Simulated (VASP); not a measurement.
# ZnS in VASP: settings compared, part 2 of 2

VASP 6.6.1. The steps go on from the part before.

### Step 3. Single point, r2SCAN

File POSCAR:

```
ZnS
1.0
    3.8797665800      0.0000000000      0.0000000000
   -1.9398832900      3.3599811800      0.0000000000
    0.0000000000      0.0000000000      6.3541618900
Zn S
2 2
Direct
    0.3333000000      0.6667000000      0.0000000000
    0.6666000000      0.3333000000      0.5000000000
    0.3333000000      0.6667000000      0.3748000000
    0.6666000000      0.3333000000      0.8748000000
```

File INCAR.step1:

```
SYSTEM = ZnS
PREC     = Accurate       ! precision mode
ENCUT    = 550            ! plane-wave cutoff, eV
ISMEAR   = 1              ! smearing method
SIGMA    = 0.022          ! smearing width, eV
LREAL    = .FALSE.        ! projectors in reciprocal space
LASPH    = .TRUE.         ! aspherical terms in the spheres
NELM     = 120            ! most SCF steps
NBANDS   = 26             ! bands
GGA      = PE             ! functional
ALGO     = Normal         ! electronic algorithm
EDIFF    = 1E-5           ! SCF threshold, eV
LWAVE    = .TRUE.         ! write WAVECAR
LCHARG   = .FALSE.        ! write CHGCAR
GGA_COMPAT= .FALSE.
```

File INCAR.step2:

```
SYSTEM = ZnS
PREC     = Accurate       ! precision mode
ENCUT    = 550            ! plane-wave cutoff, eV
EDIFF    = 1E-6           ! SCF threshold, eV
ISMEAR   = 1              ! smearing method
SIGMA    = 0.022          ! smearing width, eV
LREAL    = .FALSE.        ! projectors in reciprocal space
LASPH    = .TRUE.         ! aspherical terms in the spheres
NELM     = 120            ! most SCF steps
ALGO     = Normal         ! electronic algorithm
ISIF     = 2              ! what is computed and relaxed
LWAVE    = .FALSE.        ! write WAVECAR
LCHARG   = .FALSE.        ! write CHGCAR
METAGGA  = R2SCAN         ! meta-GGA
LMIXTAU  = .TRUE.       
NBANDS   = 26             ! bands
ISTART   = 1            
GGA_COMPAT= .FALSE.
```

File KPOINTS:

```
regular mesh
0
G
  5 5 3
  0 0 0
```

Potentials or basis: VASP PAW PBE potentials, release 64 (Zn, S).

Run with:

```sh
$ cat potpaw_PBE.64/Zn/POTCAR potpaw_PBE.64/S/POTCAR > POTCAR
$ cp INCAR.step1 INCAR
$ mpirun -np 1 vasp_std > vasp.out
$ cp INCAR.step2 INCAR
$ mpirun -np 1 vasp_std > vasp.out
```

OUTCAR:

```text
SYSTEM = ZnS
   PREC = Accurate
   ENCUT = 550
   EDIFF = 1E-6
   ISMEAR = 1
   LREAL = .FALSE.
   LASPH = .TRUE.
   NELM = 120
   ISIF = 2
   METAGGA = R2SCAN
   ISTART = 1

 ion  position               nearest neighbor table
   1  0.333  0.667  0.000-   4 2.38   4 2.38   4 2.38   3 2.38
   2  0.667  0.333  0.500-   3 2.38   3 2.38   3 2.38   4 2.38
   3  0.333  0.667  0.375-   2 2.38   2 2.38   2 2.38   1 2.38
   4  0.667  0.333  0.875-   1 2.38   1 2.38   1 2.38   2 2.38

  LATTYP: Found a hexagonal cell.
 ALAT       =     3.8797665800
 C/A-ratio  =     1.6377691181

  Lattice vectors:

 A1 = (   3.8797665800,   0.0000000000,   0.0000000000)
 A2 = (  -1.9398832900,   3.3599811800,   0.0000000000)
 A3 = (   0.0000000000,   0.0000000000,   6.3541618900)

Analysis of symmetry for initial positions (statically):
=====================================================================
 Subroutine PRICEL returns:
 Original cell was already a primitive cell.

 Routine SETGRP: Setting up the symmetry group for a
 hexagonal supercell.

 Subroutine GETGRP returns: Found  4 space group operations
 (whereof  1 operations were pure point group operations)
 out of a pool of 24 trial point group operations.

The static configuration has the point symmetry C_1 .
 The point group associated with its full space group is C_2v.

Analysis of symmetry for dynamics (positions and initial velocities):
=====================================================================
 Subroutine PRICEL returns:
 Original cell was already a primitive cell.

 Routine SETGRP: Setting up the symmetry group for a
 hexagonal supercell.

 Subroutine GETGRP returns: Found  4 space group operations
 (whereof  1 operations were pure point group operations)
 out of a pool of 24 trial point group operations.

The dynamic configuration has the point symmetry C_1 .
 The point group associated with its full space group is C_2v.

 Subroutine INISYM returns: Found  4 space group operations
 (whereof  1 operations are pure point group operations),
 and found     1 'primitive' translations

----------------------------------------------------------------------------------------

                                     Primitive cell

  volume of cell :      82.8325

  direct lattice vectors                    reciprocal lattice vectors
     3.879766580  0.000000000  0.000000000     0.257747465  0.148810357  0.000000000
    -1.939883290  3.359981180  0.000000000     0.000000000  0.297620715  0.000000000
     0.000000000  0.000000000  6.354161890     0.000000000  0.000000000  0.157377167

  length of vectors
     3.879766580  3.879770703  6.354161890     0.297621031  0.297620715  0.157377167

  position of ions in fractional coordinates (direct lattice)
     0.333300000  0.666700000  0.000000000
     0.666600000  0.333300000  0.500000000
     0.333300000  0.666700000  0.374800000
     0.666600000  0.333300000  0.874800000

  ion indices of the primitive-cell ions
   primitive index   ion index
                 1           1
                 2           2
                 3           3
                 4           4

----------------------------------------------------------------------------------------

 KPOINTS: regular mesh

Automatic generation of k-mesh.
 Grid dimensions read from file:
 generate k-points for:    5    5    3

 Generating k-lattice:

  Cartesian coordinates                     Fractional coordinates (reciprocal lattice)
     0.051549493  0.029762071  0.000000000     0.200000000  0.000000000  0.000000000
     0.000000000  0.059524143  0.000000000     0.000000000  0.200000000  0.000000000
     0.000000000  0.000000000  0.052459056     0.000000000  0.000000000  0.333333333

  Length of vectors
     0.059524206  0.059524143  0.052459056

  Shift w.r.t. Gamma in fractional coordinates (k-lattice)
     0.000000000  0.000000000  0.000000000

 Subroutine IBZKPT returns following result:
 ===========================================

 Found     18 irreducible k-points:

 Following reciprocal coordinates:
            Coordinates               Weight
  0.000000  0.000000  0.000000      1.000000
  0.200000 -0.000000  0.000000      4.000000
  0.000000  0.200000  0.000000      2.000000
  0.400000  0.000000  0.000000      4.000000
  0.000000  0.400000  0.000000      2.000000
  0.200000  0.200000  0.000000      4.000000
[... 10 lines left out ...]
  0.400000  0.200000  0.333333      8.000000
 -0.200000 -0.400000  0.333333      4.000000
   k-points           NKPTS =     18   k-points in BZ     NKDIM =     18   number of bands    NBANDS=     26
   number of dos      NEDOS =    301   number of ions     NIONS =      4
   total plane-waves  NPLWV =  45000
   dimension x,y,z NGX =    30 NGY =   30 NGZ =   50
   dimension x,y,z NGXF=    60 NGYF=   60 NGZF=  100
   ions per type =               2   2
   NGX,Y,Z   is equivalent  to a cutoff of  12.85, 12.85, 13.08 a.u.
   NGXF,Y,Z  is equivalent  to a cutoff of  25.71, 25.71, 26.16 a.u.
 SYSTEM =  ZnS
   PREC   = accura    normal or accurate (medium, high low for compatibility)
   ISTART =      1    job   : 0-new  1-cont  2-samecut
   ICHARG =      0    charge: 1-file 2-atom 10-const
   ISPIN  =      1    spin polarized calculation?
   LNONCOLLINEAR =      F non collinear calculations
   LSORBIT =      F    spin-orbit coupling
   LASPH  =      T    aspherical Exc in radial PAW
   ENCUT  =  550.0 eV  40.42 Ry    6.36 a.u.   7.42  7.42 12.15*2*pi/ulx,y,z
   NELM   =    120;   NELMIN=  2; NELMDL=  0     # of ELM steps
   EDIFF  = 0.1E-05   stopping-criterion for ELM
   LREAL  =      F    real-space projection
   EDIFFG = 0.1E-04   stopping-criterion for IOM
   NSW    =      0    number of steps for IOM
   IBRION =     -1    ionic relax: 0-MD 1-quasi-New 2-CG
   NFREE  =      0    steps in history (QN), initial steepest desc. (CG)
   ISIF   =      2    stress and relaxation
   ISYM   =      2    0-nonsym 1-usesym 2-fastsym
   POTIM  = 0.5000    time-step for ionic-motion
   TEBEG  =    0.0;   TEEND  =   0.0 temperature during run
   PSTRESS=    0.0 pullay stress
   NELECT =      36.0000    total number of electrons
   NUPDOWN=      -1.0000    fix difference up-down
   EMIN   =  10.00;   EMAX   =-10.00  energy-range for DOS
   EFERMI =   0.00;   METHOD = LEGACY
   ISMEAR =     1;   SIGMA  =   0.02  broadening in eV -4-tet -1-fermi 0-gaus
   EFERMI_NEDOS =   21; number of points for ismear=-14 and -15
   IALGO  =     38    algorithm
   IMIX   =      4    mixing-type and parameters
     AMIX     =   0.40;   BMIX     =  1.00
     AMIX_MAG =   1.60;   BMIX_MAG =  1.00
  volume/ion in A,a.u.               =      20.71       139.75
  Fermi-wavevector in a.u.,A,eV,Ry     =   1.240058  2.343370 20.922284  1.537745
  Thomas-Fermi vector in A             =   2.374515
   LORBIT       =      0    0 simple, 1 ext, 2 COOP (PROOUT), +10 PAW based schemes
   METAGGA = R2SCAN    functional components
   LHFCALC =     F    Hartree Fock is set to
   AEXX    =    0.0000 exact exchange contribution
   IVDW    =     0    specifies the selected vdW correction
   LEPSILON=     F    determine dielectric tensor
   LRPA    =     F    only Hartree local field effects (RPA)
 non-spin polarized calculation
 Methfessel and Paxton  Order N= 1 SIGMA  =   0.02
  energy-cutoff  :      550.00
  volume of cell :       82.83
 maximum number of plane-waves:      2448
 NGX is ok and might be reduce to    30

 number of electron      35.9999991 magnetization

 Free energy of the ion-electron system (eV)
  ---------------------------------------------------
  ext. energy  EPLUGINS =         0.00000000
  ---------------------------------------------------
  free energy    TOTEN  =       -37.65596621 eV

  energy without entropy =      -37.65600023  energy(sigma->0) =      -37.65597755

 E-fermi :   1.4267     XC(G=0): -10.0323

 val. band max:        1.4082764335   @ k =   0.0000   0.0000   0.0000
 cond. band min:       3.9346212329   @ k =   0.0000   0.0000   0.0000
 fundamental gap:      2.5263447994
 Fermi energy:         1.4266806031

 k-point     1 :       0.0000    0.0000    0.0000
  band No.  band energies     occupation
      1     -11.9507      2.00000
      2     -11.0882      2.00000
      3      -4.9177      2.00000
      4      -4.9071      2.00000
      5      -4.9068      2.00000
      6      -4.8260      2.00000
[... 511 lines left out ...]
     25      11.2392      0.00000
     26      11.7409      0.00000

------------------------ aborting loop because EDIFF is reached ----------------------------------------

  FORCE on cell =-STRESS in cart. coord.  units (eV):
  Direction    XX          YY          ZZ          XY          YZ          ZX
  --------------------------------------------------------------------------------------
  -------------------------------------------------------------------------------------
  Total       -1.9671793     -1.9638713     -1.9685137      0.0000000      0.0000000      0.0000000
  in kB      -38.0499263    -37.9859416    -38.0757364      0.0000000      0.0000000      0.0000000
  external PRESSURE =     -38.0372014 kB  Pullay stress =       0.0000000 kB

 VOLUME and BASIS-vectors are now :
 -----------------------------------------------------------------------------
  energy-cutoff  :      550.00
  volume of cell :       82.83
      direct lattice vectors                 reciprocal lattice vectors
     3.879766580  0.000000000  0.000000000     0.257747465  0.148810357  0.000000000
    -1.939883290  3.359981180  0.000000000     0.000000000  0.297620715  0.000000000
     0.000000000  0.000000000  6.354161890     0.000000000  0.000000000  0.157377167

 POSITION                                       TOTAL-FORCE (eV/Angst)
 -----------------------------------------------------------------------------------
     -0.00019      2.24010      0.00000         0.000000     -0.001069      0.008635
      1.93969      1.11988      3.17708         0.000000      0.001069      0.008635
     -0.00019      2.24010      2.38154        -0.000000     -0.001118     -0.008635
      1.93969      1.11988      5.55862         0.000000      0.001118     -0.008635
 -----------------------------------------------------------------------------------
    total drift:                               -0.000056     -0.000000      0.030706

  FREE ENERGIE OF THE ION-ELECTRON SYSTEM (eV)
  ---------------------------------------------------
  free  energy   TOTEN  =       -37.6559662103 eV

  energy  without entropy=      -37.6560002290  energy(sigma->0) =      -37.65597755
```

It took 3 min on 1 thread of Intel Xeon 8481C, shared host; peak memory 0.22 GiB.

Results:

| Property | Result |
| --- | --- |
| Free energy | -37.6560 eV |
| Pressure | -3.8 GPa |
| Largest force | 0.009 eV/Å |
| Band gap on the k mesh | 2.53 eV |

Forces on the atoms (eV/Å):
```
Zn   0.000 -0.001  0.009
Zn   0.000  0.001  0.009
S    0.000 -0.001 -0.009
S    0.000  0.001 -0.009
```

Levels at points of the mesh, in eV from the valence-band top:
| k point | band 14 | band 15 | band 16 | band 17 | band 18 | band 19 | band 20 | band 21 | band 22 | band 23 |
| --- | --- | --- | --- | --- | --- | --- | --- | --- | --- | --- |
| (0.00, 0.00, 0.00) | -0.84 | -0.84 | -0.07 | 0.00 | 0.00 | 2.53 | 3.50 | 6.83 | 6.83 | 7.12 |

Caveat: the cell stands under tension; the PAW data sets were made with another functional, which shifts forces and pressure a little. r2SCAN opens gaps a little over a GGA but as a rule still falls short of measured ones.
